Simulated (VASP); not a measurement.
## HfN: relaxation of cell and atoms with r2SCAN

Crystal: HfN.

```
Hf N
1.0
     3.13391    0.00000    0.00000
    -1.56695    2.71404    0.00000
     0.00000    0.00000    5.41677
Hf N
2 2
Direct
  0.66667 0.33333 0.75000
  0.33333 0.66667 0.25000
  0.00000 0.00000 0.00000
  0.00000 0.00000 0.50000
```

| Item | Value |
| --- | --- |
| Program | VASP 6.6.1 |
| Task | relaxation of cell and atoms |
| Functional | r2SCAN |
| Potentials or basis | VASP PAW PBE potentials, release 64 (Hf_pv, N) |
| Cutoff | 600 eV |
| k mesh | 6 × 6 × 3 |
| Occupations | methfessel-paxton, width 0.05 eV |
| Spin | no spin polarisation |
| Dipole correction | no |
| Further INCAR settings | ALGO = Normal; EDIFF = 1e-06; IBRION = 2; EDIFFG = -0.02; NSW = 80; ISIF = 3 |

```
Relaxed volume                        : 11.49 Å³/atom
Relaxed cell                          : a = 3.126 Å, b = 3.126 Å, c = 5.432 Å, α = 90.00°, β = 90.00°, γ = 120.00°
Space group after relaxing (to 0.1 Å) : P6_3/mmc (No. 194)
Energy gained by relaxing             : 0.4 meV/atom
Ionic steps                           : 4
Pressure after relaxing               : 0.2 GPa
Band gap on the k mesh                : zero (bands 15 and 16 overlap by 1.14 eV)
```

Stress tensor (GPa, compression positive):
```
0.15 0.00 0.00
0.00 0.15 0.00
0.00 0.00 0.26
```

Step by step:
| step | energy change (eV) | largest force (eV/Å) | pressure (GPa) | volume (Å³) |
| --- | --- | --- | --- | --- |
| 1 | 0.0000 | 0.0000 | -0.45 | 46.07 |
| 2 | 0.0002 | 0.0000 | 0.90 | 45.85 |
| 3 | -0.0017 | 0.0000 | 0.19 | 45.97 |
| 4 | -0.0017 | 0.0000 | 0.19 | 45.97 |

Final structure:
```
CELL_PARAMETERS angstrom
3.12594 0.00000 0.00000
-1.56297 2.70714 0.00000
0.00000 0.00000 5.43180
ATOMIC_POSITIONS crystal
Hf 0.66667 0.33333 0.75000
Hf 0.33333 0.66667 0.25000
N 0.00000 0.00000 0.00000
N 0.00000 0.00000 0.50000
```

Levels at points of the mesh, in eV from the Fermi level:
| k point | band 11 | band 12 | band 13 | band 14 | band 15 | band 16 | band 17 | band 18 | band 19 |
| --- | --- | --- | --- | --- | --- | --- | --- | --- | --- |
| (0.00, 0.00, 0.00) | -5.28 | -4.15 | -4.15 | -2.30 | -0.78 | 0.61 | 0.61 | 1.00 | 1.82 |
| (0.50, 0.00, 0.00) | -6.40 | -6.05 | -3.83 | -3.14 | -3.02 | 2.18 | 2.70 | 4.48 | 4.55 |

It took 3.2 min on 1 thread of Intel(R) Xeon(R) Platinum 8259CL CPU @ 2.50GHz (Skylake/Cascade Lake) (shared host), peak memory 0.2 GiB.

Caveat: the k points lie up to 0.39 Å⁻¹ apart in the final cell, too coarse for converged energies and pressures of a metal; the PAW data sets were made with another functional, which shifts forces and pressure a little; spin-orbit coupling is left out, which moves the levels of the heavy elements.
